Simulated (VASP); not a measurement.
# VMo3Se8 (P-3m1) in VASP: single point with PBE

Aim: the single point of VMo3Se8 with PBE.

Program: VASP 6.6.1. These are calculated values, not measurements. Logs are shortened: lines on timing, memory, paths and dates and some standing lists are left out, and cuts for length are marked.

## Step 1: The cell of the first run

The structure is trigonal, space group P-3m1 (No. 164). The conventional cell has a = 6.620 Å, b = 6.620 Å, c = 7.440 Å, α = 90.00°, β = 90.00°, γ = 120.00°. V (site symmetry -3m) has 6 Se at 2.50 Å and 6 Mo at 3.31 Å within 3.4 Å. Mo (site symmetry 2/m) has 6 Se at 2.55 to 2.56 Å and 4 Mo at 3.31 Å and 2 V at 3.31 Å within 3.4 Å. Within 3.4 Å of Se (site symmetry 3m) lie 3 Mo at 2.56 Å and 6 Se at 3.31 Å. Se (site symmetry m) has 1 V at 2.50 Å and 2 Mo at 2.55 Å and 6 Se at 3.23 to 3.39 Å within 3.4 Å.

## Step 2: Single point, PBE

INCAR reads:

```
SYSTEM = VMo3Se8
ALGO = Normal
EDIFF = 1E-7
ENCUT = 520
GGA = PE
ISIF = 2
ISMEAR = 0
LASPH = .TRUE.
LCHARG = .TRUE.
LELF = .TRUE.
LREAL = .FALSE.
LVHAR = .TRUE.
LWAVE = .FALSE.
NBANDS = 64
NELM = 80
PREC = Accurate
SIGMA = 0.1
```

KPOINTS reads:

```
k-points
0
G
  6 6 6
  0 0 0
```

POSCAR reads:

```
VMo3Se8
1.0
    6.6196354315      0.0000000000      0.0000000000
   -3.3098177158      5.7327724474      0.0000000000
    0.0000000000      0.0000000000      7.4401143668
V Mo Se
1 3 8
Direct
    0.0000000000      0.0000000000      0.0000000000
    0.5000000000      0.0000000000      0.0000000000
    0.5000000000      0.5000000000      0.0000000000
    0.0000000000      0.5000000000      0.0000000000
    0.6666666667      0.3333333333      0.2279591824
    0.6743537422      0.8371768711      0.2237765536
    0.1628231289      0.3256462578      0.2237765536
    0.1628231289      0.8371768711      0.2237765536
    0.8371768711      0.1628231289      0.7762234464
    0.8371768711      0.6743537422      0.7762234464
    0.3256462578      0.1628231289      0.7762234464
    0.3333333333      0.6666666667      0.7720408176
```

Potentials or basis: VASP PAW PBE potentials, release 64 (V_sv, Mo_sv, Se).

Command:

```sh
cat potpaw_PBE.64/V_sv/POTCAR potpaw_PBE.64/Mo_sv/POTCAR potpaw_PBE.64/Se/POTCAR > POTCAR
mpirun -np 1 vasp_std > vasp.out
```

OUTCAR:

```text
SYSTEM = VMo3Se8
   EDIFF = 1E-7
   ENCUT = 520
   GGA = PE
   ISIF = 2
   ISMEAR = 0
   LASPH = .TRUE.
   LREAL = .FALSE.
   NELM = 80
   PREC = Accurate

 ion  position               nearest neighbor table
   1  0.000  0.000  0.000-   7 2.50  10 2.50   6 2.50  11 2.50   8 2.50   9 2.50
   2  0.500  0.000  0.000-   8 2.55   9 2.55   6 2.55  11 2.55   5 2.56  12 2.56   4 3.31   4 3.31
                             3 3.31   3 3.31
   3  0.500  0.500  0.000-   6 2.55  11 2.55  10 2.55   7 2.55   5 2.56  12 2.56   2 3.31   2 3.31
                             4 3.31   4 3.31
   4  0.000  0.500  0.000-   8 2.55   9 2.55   7 2.55  10 2.55   5 2.56  12 2.56   2 3.31   2 3.31
                             3 3.31   3 3.31
   5  0.667  0.333  0.228-   2 2.56   4 2.56   3 2.56
   6  0.674  0.837  0.224-   1 2.50   3 2.55   2 2.55
   7  0.163  0.326  0.224-   1 2.50   3 2.55   4 2.55
   8  0.163  0.837  0.224-   1 2.50   4 2.55   2 2.55
   9  0.837  0.163  0.776-   1 2.50   4 2.55   2 2.55
  10  0.837  0.674  0.776-   1 2.50   3 2.55   4 2.55
  11  0.326  0.163  0.776-   1 2.50   3 2.55   2 2.55
  12  0.333  0.667  0.772-   2 2.56   4 2.56   3 2.56

  LATTYP: Found a hexagonal cell.
 ALAT       =     6.6196354315
 C/A-ratio  =     1.1239462420

  Lattice vectors:

 A1 = (   6.6196354315,   0.0000000000,   0.0000000000)
 A2 = (  -3.3098177158,   5.7327724474,   0.0000000000)
 A3 = (   0.0000000000,   0.0000000000,   7.4401143668)

Analysis of symmetry for initial positions (statically):
=====================================================================
 Subroutine PRICEL returns:
 Original cell was already a primitive cell.

 Routine SETGRP: Setting up the symmetry group for a
 hexagonal supercell.

 Subroutine GETGRP returns: Found 12 space group operations
 (whereof 12 operations were pure point group operations)
 out of a pool of 24 trial point group operations.

The static configuration has the point symmetry D_3d.

Analysis of symmetry for dynamics (positions and initial velocities):
=====================================================================
 Subroutine PRICEL returns:
 Original cell was already a primitive cell.

 Routine SETGRP: Setting up the symmetry group for a
 hexagonal supercell.

 Subroutine GETGRP returns: Found 12 space group operations
 (whereof 12 operations were pure point group operations)
 out of a pool of 24 trial point group operations.

The dynamic configuration has the point symmetry D_3d.

 Subroutine INISYM returns: Found 12 space group operations
 (whereof 12 operations are pure point group operations),
 and found     1 'primitive' translations

----------------------------------------------------------------------------------------

                                     Primitive cell

  volume of cell :     282.3439

  direct lattice vectors                    reciprocal lattice vectors
     6.619635431  0.000000000  0.000000000     0.151065721  0.087217835  0.000000000
    -3.309817716  5.732772447  0.000000000     0.000000000  0.174435670  0.000000000
     0.000000000  0.000000000  7.440114367     0.000000000  0.000000000  0.134406536

  length of vectors
     6.619635431  6.619635431  7.440114367     0.174435670  0.174435670  0.134406536

  position of ions in fractional coordinates (direct lattice)
     0.000000000  0.000000000  0.000000000
     0.500000000  0.000000000  0.000000000
     0.500000000  0.500000000  0.000000000
     1.000000000  0.500000000  0.000000000
     0.666666667  0.333333333  0.227959182
     0.674353742  0.837176871  0.223776554
     0.162823129  0.325646258  0.223776554
     0.162823129  0.837176871  0.223776554
     0.837176871  0.162823129  0.776223446
     0.837176871  0.674353742  0.776223446
     0.325646258  0.162823129  0.776223446
     0.333333333  0.666666667  0.772040818

  ion indices of the primitive-cell ions
   primitive index   ion index
                 1           1
                 2           2
                 3           3
                 4           4
                 5           5
                 6           6
                 7           7
                 8           8
                 9           9
                10          10
                11          11
                12          12

----------------------------------------------------------------------------------------

 KPOINTS: k-points

Automatic generation of k-mesh.
 Grid dimensions read from file:
 generate k-points for:    6    6    6

 Generating k-lattice:

  Cartesian coordinates                     Fractional coordinates (reciprocal lattice)
     0.025177620  0.014536306  0.000000000     0.166666667 -0.000000000  0.000000000
     0.000000000  0.029072612  0.000000000     0.000000000  0.166666667  0.000000000
     0.000000000  0.000000000  0.022401089     0.000000000  0.000000000  0.166666667

  Length of vectors
     0.029072612  0.029072612  0.022401089

  Shift w.r.t. Gamma in fractional coordinates (k-lattice)
     0.000000000  0.000000000  0.000000000

 Subroutine IBZKPT returns following result:
 ===========================================

 Found     34 irreducible k-points:

 Following reciprocal coordinates:
            Coordinates               Weight
  0.000000  0.000000  0.000000      1.000000
  0.166667 -0.000000  0.000000      6.000000
  0.333333 -0.000000  0.000000      6.000000
  0.500000 -0.000000  0.000000      3.000000
  0.166667  0.166667  0.000000      6.000000
  0.333333  0.166667  0.000000     12.000000
[... 16 lines left out ...]
  0.500000 -0.000000  0.333333      6.000000
  0.166667  0.166667  0.333333     12.000000
 [... further k-points ...]
   k-points           NKPTS =     34   k-points in BZ     NKDIM =     34   number of bands    NBANDS=     64
   number of dos      NEDOS =    301   number of ions     NIONS =     12
   total plane-waves  NPLWV = 140000
   dimension x,y,z NGX =    50 NGY =   50 NGZ =   56
   dimension x,y,z NGXF=   100 NGYF=  100 NGZF=  112
   ions per type =               1   3   8
   NGX,Y,Z   is equivalent  to a cutoff of  12.56, 12.56, 12.51 a.u.
   NGXF,Y,Z  is equivalent  to a cutoff of  25.11, 25.11, 25.03 a.u.
 SYSTEM =  VMo3Se8
   PREC   = accura    normal or accurate (medium, high low for compatibility)
   ISTART =      0    job   : 0-new  1-cont  2-samecut
   ICHARG =      2    charge: 1-file 2-atom 10-const
   ISPIN  =      1    spin polarized calculation?
   LNONCOLLINEAR =      F non collinear calculations
   LSORBIT =      F    spin-orbit coupling
   LASPH  =      T    aspherical Exc in radial PAW
   ENCUT  =  520.0 eV  38.22 Ry    6.18 a.u.  12.31 12.31 13.83*2*pi/ulx,y,z
   NELM   =     80;   NELMIN=  2; NELMDL= -5     # of ELM steps
   EDIFF  = 0.1E-06   stopping-criterion for ELM
   LREAL  =      F    real-space projection
   EDIFFG = 0.1E-05   stopping-criterion for IOM
   NSW    =      0    number of steps for IOM
   IBRION =     -1    ionic relax: 0-MD 1-quasi-New 2-CG
   NFREE  =      0    steps in history (QN), initial steepest desc. (CG)
   ISIF   =      2    stress and relaxation
   ISYM   =      2    0-nonsym 1-usesym 2-fastsym
   POTIM  = 0.5000    time-step for ionic-motion
   TEBEG  =    0.0;   TEEND  =   0.0 temperature during run
   PSTRESS=    0.0 pullay stress
   NELECT =     103.0000    total number of electrons
   NUPDOWN=      -1.0000    fix difference up-down
   EMIN   =  10.00;   EMAX   =-10.00  energy-range for DOS
   EFERMI =   0.00;   METHOD = LEGACY
   ISMEAR =     0;   SIGMA  =   0.10  broadening in eV -4-tet -1-fermi 0-gaus
   EFERMI_NEDOS =   21; number of points for ismear=-14 and -15
   IALGO  =     38    algorithm
   IMIX   =      4    mixing-type and parameters
     AMIX     =   0.40;   BMIX     =  1.00
     AMIX_MAG =   1.60;   BMIX_MAG =  1.00
  volume/ion in A,a.u.               =      23.53       158.78
  Fermi-wavevector in a.u.,A,eV,Ry     =   1.169754  2.210514 18.617176  1.368324
  Thomas-Fermi vector in A             =   2.306222
   LORBIT       =      0    0 simple, 1 ext, 2 COOP (PROOUT), +10 PAW based schemes
   GGA     = PE    functional components
   LHFCALC =     F    Hartree Fock is set to
   AEXX    =    0.0000 exact exchange contribution
   IVDW    =     0    specifies the selected vdW correction
   LEPSILON=     F    determine dielectric tensor
   LRPA    =     F    only Hartree local field effects (RPA)
 non-spin polarized calculation
 Gauss-broadening in eV      SIGMA  =   0.10
  energy-cutoff  :      520.00
  volume of cell :      282.34
 maximum number of plane-waves:      7683
 NGX is ok and might be reduce to    50

 number of electron     102.9999993 magnetization

 Free energy of the ion-electron system (eV)
  ---------------------------------------------------
  ext. energy  EPLUGINS =         0.00000000
  ---------------------------------------------------
  free energy    TOTEN  =       -76.05250174 eV

  energy without entropy =      -76.04122882  energy(sigma->0) =      -76.04686528

 E-fermi :   4.8738     XC(G=0):  -9.5735

 val. band max:        4.6575978110   @ k =   0.3333  -0.0000   0.1667
 cond. band min:       4.8990123135   @ k =   0.3333   0.1667   0.5000
 fundamental gap:      0.2414145025
 Fermi energy:         4.8738049547

 k-point     1 :       0.0000    0.0000    0.0000
  band No.  band energies     occupation
      1     -59.9350      2.00000
      2     -56.6746      2.00000
      3     -56.6580      2.00000
      4     -56.6580      2.00000
      5     -33.8564      2.00000
      6     -33.8564      2.00000
[... 55 lines left out ...]
     62       7.7221      0.00000
     63       8.1426      0.00000

 k-point     2 :       0.1667   -0.0000    0.0000
  band No.  band energies     occupation
      1     -59.9350      2.00000
      2     -56.6736      2.00000
      3     -56.6589      2.00000
      4     -56.6579      2.00000
      5     -33.8563      2.00000
      6     -33.8561      2.00000
[... 1507 lines left out ...]
     62       7.3407      0.00000
     63       7.3881      0.00000

 [... further k-points ...]

 [bands above 63 left out]

------------------------ aborting loop because EDIFF is reached ----------------------------------------

  FORCE on cell =-STRESS in cart. coord.  units (eV):
  Direction    XX          YY          ZZ          XY          YZ          ZX
  --------------------------------------------------------------------------------------
  -------------------------------------------------------------------------------------
  Total        0.2798849      0.2798849      0.3977369     -0.0000000      0.0000000      0.0000000
  in kB        1.5882235      1.5882235      2.2569821     -0.0000000      0.0000000      0.0000000
  external PRESSURE =       1.8111431 kB  Pullay stress =       0.0000000 kB

 VOLUME and BASIS-vectors are now :
 -----------------------------------------------------------------------------
  energy-cutoff  :      520.00
  volume of cell :      282.34
      direct lattice vectors                 reciprocal lattice vectors
     6.619635431  0.000000000  0.000000000     0.151065721  0.087217835  0.000000000
    -3.309817716  5.732772447  0.000000000     0.000000000  0.174435670  0.000000000
     0.000000000  0.000000000  7.440114367     0.000000000  0.000000000  0.134406536

 POSITION                                       TOTAL-FORCE (eV/Angst)
 -----------------------------------------------------------------------------------
      0.00000      0.00000      0.00000        -0.000000      0.000000      0.000000
      3.30982      0.00000      0.00000        -0.000000      0.000000      0.000000
      1.65491      2.86639      0.00000        -0.000000      0.000000      0.000000
     -1.65491      2.86639      0.00000        -0.000000      0.000000      0.000000
      3.30982      1.91092      1.69604         0.000000      0.000000      0.031339
      1.69307      4.79934      1.66492         0.002440      0.001409      0.029285
     -0.00000      1.86686      1.66492         0.000000     -0.002817      0.029285
     -1.69307      4.79934      1.66492        -0.002440      0.001409      0.029285
      5.00289      0.93343      5.77519         0.002440     -0.001409     -0.029285
      3.30982      3.86592      5.77519        -0.000000      0.002817     -0.029285
      1.61674      0.93343      5.77519        -0.002440     -0.001409     -0.029285
     -0.00000      3.82185      5.74407         0.000000     -0.000000     -0.031339
 -----------------------------------------------------------------------------------
    total drift:                               -0.000000      0.000000     -0.000000

  FREE ENERGIE OF THE ION-ELECTRON SYSTEM (eV)
  ---------------------------------------------------
  free  energy   TOTEN  =       -76.0525017394 eV

  energy  without entropy=      -76.0412288177  energy(sigma->0) =      -76.04686528
```

Wall time 11 min (1 thread of AMD EPYC 9R45 (Zen 5), shared host); peak memory 0.66 GiB.

What came out:

| Property | Result |
| --- | --- |
| Free energy | -76.0525 eV |
| Pressure | 0.2 GPa |
| Largest force | 0.031 eV/Å |
| Band gap on the k mesh | zero (an odd number of electrons rules out a gap without spin polarisation) |

Forces in eV/Å, atoms in the order of the input:
```
V    0.000  0.000  0.000
Mo   0.000  0.000  0.000
Mo   0.000  0.000  0.000
Mo   0.000  0.000  0.000
Se   0.000  0.000  0.031
Se   0.002  0.001  0.029
Se   0.000 -0.003  0.029
Se  -0.002  0.001  0.029
Se   0.002 -0.001 -0.029
Se   0.000  0.003 -0.029
Se  -0.002 -0.001 -0.029
Se   0.000  0.000 -0.031
```

Caveat: this functional lacks dispersion, which binds layers or chains, so the pressure and a relaxed spacing across them are unreliable; an odd number of electrons without spin polarisation forces a metal; a magnetic or distorted state may lie lower; the run has no spin polarisation.

The gap in the log of VASP goes by the Fermi energy; the results here count the filled bands.